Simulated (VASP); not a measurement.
# C in VASP: single point with PBEsol

Aim: the single point of C with PBEsol.

Program: VASP 6.6.1. These are calculated values, not measurements. Logs are shortened: lines on timing, memory, paths and dates and some standing lists are left out, and cuts for length are marked.

**1. The cell of the first run**

The cell holds a sheet with vacuum, 2 atoms: a = 2.457 Å, b = 2.457 Å, c = 16.000 Å, α = 90.00°, β = 90.00°, γ = 120.00°.

**2. Single point, PBEsol**

Input file INCAR:

```
SYSTEM = C
PREC = Accurate ; ENCUT = 520
EDIFF = 1E-6 ; ISMEAR = 0
SIGMA = 0.03 ; LREAL = .FALSE.
LASPH = .TRUE. ; NELM = 120
ALGO = Normal ; ISIF = 2
LWAVE = .FALSE. ; LCHARG = .TRUE.
LDIPOL = .TRUE. ; IDIPOL = 3
DIPOL = 0.5 0.5 0.500 ; GGA = PS
LELF = .TRUE. ; LVHAR = .TRUE.
LVACPOTAV = .TRUE. ; NBANDS = 11
GGA_COMPAT = .FALSE. ; NELMDL = -8
```

Input file KPOINTS:

```
regular mesh
0
G
  18 18 1
  0 0 0
```

Input file POSCAR:

```
C
1.0
    2.4568680629      0.0000000000      0.0000000000
   -1.2284340314      2.1277101562      0.0000000000
    0.0000000000      0.0000000000     16.0000000000
C
2
Direct
    0.3333333333      0.6666666667      0.5000000000
    0.6666666667      0.3333333333      0.5000000000
```

Potentials or basis: VASP PAW PBE potentials, release 64 (C).

Started as:

```
$ cat potpaw_PBE.64/C/POTCAR > POTCAR
$ mpirun -np 1 vasp_std > vasp.out
```

OUTCAR:

```text
SYSTEM = C
   PREC = Accurate
   ENCUT = 520
   EDIFF = 1E-6
   ISMEAR = 0
   LREAL = .FALSE.
   LASPH = .TRUE.
   NELM = 120
   ISIF = 2
   GGA = PS
   NELMDL = -8

 ion  position               nearest neighbor table
   1  0.333  0.667  0.500-   2 1.42   2 1.42   2 1.42
   2  0.667  0.333  0.500-   1 1.42   1 1.42   1 1.42

  LATTYP: Found a hexagonal cell.
 ALAT       =     2.4568680629
 C/A-ratio  =     6.5123562155

  Lattice vectors:

 A1 = (   2.4568680629,   0.0000000000,   0.0000000000)
 A2 = (  -1.2284340314,   2.1277101562,   0.0000000000)
 A3 = (   0.0000000000,   0.0000000000,  16.0000000000)

Analysis of symmetry for initial positions (statically):
=====================================================================
 Subroutine PRICEL returns:
 Original cell was already a primitive cell.

 Routine SETGRP: Setting up the symmetry group for a
 hexagonal supercell.

 Subroutine GETGRP returns: Found 24 space group operations
 (whereof 24 operations were pure point group operations)
 out of a pool of 24 trial point group operations.

The static configuration has the point symmetry D_6h.

Analysis of symmetry for dynamics (positions and initial velocities):
=====================================================================
 Subroutine PRICEL returns:
 Original cell was already a primitive cell.

 Routine SETGRP: Setting up the symmetry group for a
 hexagonal supercell.

 Subroutine GETGRP returns: Found 24 space group operations
 (whereof 24 operations were pure point group operations)
 out of a pool of 24 trial point group operations.

The dynamic configuration has the point symmetry D_6h.

 Subroutine INISYM returns: Found 24 space group operations
 (whereof 24 operations are pure point group operations),
 and found     1 'primitive' translations

----------------------------------------------------------------------------------------

                                     Primitive cell

  volume of cell :      83.6401

  direct lattice vectors                    reciprocal lattice vectors
     2.456868063  0.000000000  0.000000000     0.407022263  0.234994413  0.000000000
    -1.228434031  2.127710156  0.000000000     0.000000000  0.469988827  0.000000000
     0.000000000  0.000000000 16.000000000     0.000000000  0.000000000  0.062500000

  length of vectors
     2.456868063  2.456868063 16.000000000     0.469988827  0.469988827  0.062500000

  position of ions in fractional coordinates (direct lattice)
[... 91 lines left out ...]
   NUPDOWN=      -1.0000    fix difference up-down
   EMIN   =  10.00;   EMAX   =-10.00  energy-range for DOS
   EFERMI =   0.00;   METHOD = LEGACY
   ISMEAR =     0;   SIGMA  =   0.03  broadening in eV -4-tet -1-fermi 0-gaus
   EFERMI_NEDOS =   21; number of points for ismear=-14 and -15
   IALGO  =     38    algorithm
   IMIX   =      4    mixing-type and parameters
     AMIX     =   0.40;   BMIX     =  1.00
     AMIX_MAG =   1.60;   BMIX_MAG =  1.00
  volume/ion in A,a.u.               =      41.82       282.22
  Fermi-wavevector in a.u.,A,eV,Ry     =   0.748687  1.414813  7.626496  0.560532
  Thomas-Fermi vector in A             =   1.845032
   LORBIT       =      0    0 simple, 1 ext, 2 COOP (PROOUT), +10 PAW based schemes
   GGA     = PS    functional components
   LHFCALC =     F    Hartree Fock is set to
   AEXX    =    0.0000 exact exchange contribution
   IVDW    =     0    specifies the selected vdW correction
   LEPSILON=     F    determine dielectric tensor
   LRPA    =     F    only Hartree local field effects (RPA)
 non-spin polarized calculation
 Gauss-broadening in eV      SIGMA  =   0.03
  energy-cutoff  :      520.00
  volume of cell :       83.64
 maximum number of plane-waves:      2290
   NGX =  9   NGY =  9   NGZ = 59

 dipolmoment           0.000000      0.000000     -0.000000 electrons x Angstroem

 number of electron       7.9999997 magnetization

 dipolmoment           0.000000      0.000000      0.000000 electrons x Angstroem

 Free energy of the ion-electron system (eV)
  ---------------------------------------------------
  ext. energy  EPLUGINS =         0.00000000
  ---------------------------------------------------
  free energy    TOTEN  =       -19.28173534 eV

  energy without entropy =      -19.28152638  energy(sigma->0) =      -19.28163086

 E-fermi :  -2.4073     XC(G=0):  -2.6947

 val. band max:       -2.4072698778   @ k =   0.3333   0.3333   0.0000
 cond. band min:      -2.4072698727   @ k =   0.3333   0.3333   0.0000
 fundamental gap:      0.0000000051
 Fermi energy:        -2.4072698752

 k-point     1 :       0.0000    0.0000    0.0000
  band No.  band energies     occupation
      1     -21.9807      2.00000
      2     -10.1312      2.00000
      3      -5.4091      2.00000
      4      -5.4091      2.00000
      5       0.9544      0.00000
      6       1.8372      0.00000
      7       2.2401      0.00000
      8       3.9070      0.00000
      9       4.5192      0.00000
     10       5.9480      0.00000
     11       5.9480      0.00000
[... 309 lines left out ...]
 k-point    24 :       0.3889    0.1111    0.0000
  band No.  band energies     occupation
      1     -17.2499      2.00000
      2     -14.6421      2.00000
      3      -9.6711      2.00000
      4      -4.9708      2.00000
      5      -0.2729      0.00000
      6       6.3203      0.00000
      7       7.5756      0.00000
      8       8.4292      0.00000
      9       9.0547      0.00000
     10      10.2708      0.00000
     11      10.8607      0.00000

 [... further k-points ...]

------------------------ aborting loop because EDIFF is reached ----------------------------------------

  FORCE on cell =-STRESS in cart. coord.  units (eV):
  Direction    XX          YY          ZZ          XY          YZ          ZX
  --------------------------------------------------------------------------------------
  -------------------------------------------------------------------------------------
  Total        0.2255865      0.2255865     -0.0104147      0.0000000     -0.0000000     -0.0000000
  in kB        4.3212501      4.3212501     -0.1995006      0.0000000     -0.0000000     -0.0000000
  external PRESSURE =       2.8143332 kB  Pullay stress =       0.0000000 kB

 VOLUME and BASIS-vectors are now :
 -----------------------------------------------------------------------------
  energy-cutoff  :      520.00
  volume of cell :       83.64
      direct lattice vectors                 reciprocal lattice vectors
     2.456868063  0.000000000  0.000000000     0.407022263  0.234994413  0.000000000
    -1.228434031  2.127710156  0.000000000     0.000000000  0.469988827  0.000000000
     0.000000000  0.000000000 16.000000000     0.000000000  0.000000000  0.062500000

 POSITION                                       TOTAL-FORCE (eV/Angst)
 -----------------------------------------------------------------------------------
     -0.00000      1.41847      8.00000        -0.000000      0.000000      0.000000
      1.22843      0.70924      8.00000         0.000000      0.000000     -0.000000
 -----------------------------------------------------------------------------------
    total drift:                               -0.000000      0.000000      0.000000

  FREE ENERGIE OF THE ION-ELECTRON SYSTEM (eV)
  ---------------------------------------------------
  free  energy   TOTEN  =       -19.2817353360 eV

  energy  without entropy=      -19.2815263769  energy(sigma->0) =      -19.28163086

 vacuum level on the upper side and lower side of the slab         1.892         1.892
```

OSZICAR:

```text
N       E                     dE             d eps       ncg     rms          rms(c)
DAV:   1     0.464953385560E+02    0.46495E+02   -0.33540E+03   838   0.536E+02
DAV:   2    -0.161548840903E+02   -0.62650E+02   -0.54277E+02  1056   0.128E+02
DAV:   3    -0.205291995318E+02   -0.43743E+01   -0.43596E+01  1158   0.385E+01
[... 13 lines left out ...]
DAV:  17    -0.192815845398E+02   -0.37794E-03   -0.61182E-05   899   0.262E-02    0.918E-03
DAV:  18    -0.192817167802E+02   -0.13224E-03   -0.13900E-05   921   0.109E-02    0.509E-03
DAV:  19    -0.192817260999E+02   -0.93197E-05   -0.20103E-07   983   0.177E-03    0.238E-03
DAV:  20    -0.192817350309E+02   -0.89311E-05   -0.22688E-07   860   0.199E-03    0.555E-04
DAV:  21    -0.192817353360E+02   -0.30509E-06   -0.28131E-09   979   0.237E-04
   1 F= -.19281735E+02 E0= -.19281631E+02  d E =-.208959E-03
```

Run time: 63 s. Hardware: 1 thread of AMD EPYC (Zen 3), shared host; peak memory 0.15 GiB.

Results:

* Free energy: -19.2817 eV
* Band gap on the k mesh: zero (filled and empty bands touch)

Caveat: the PAW data sets were made with another functional, which shifts forces and pressure a little.
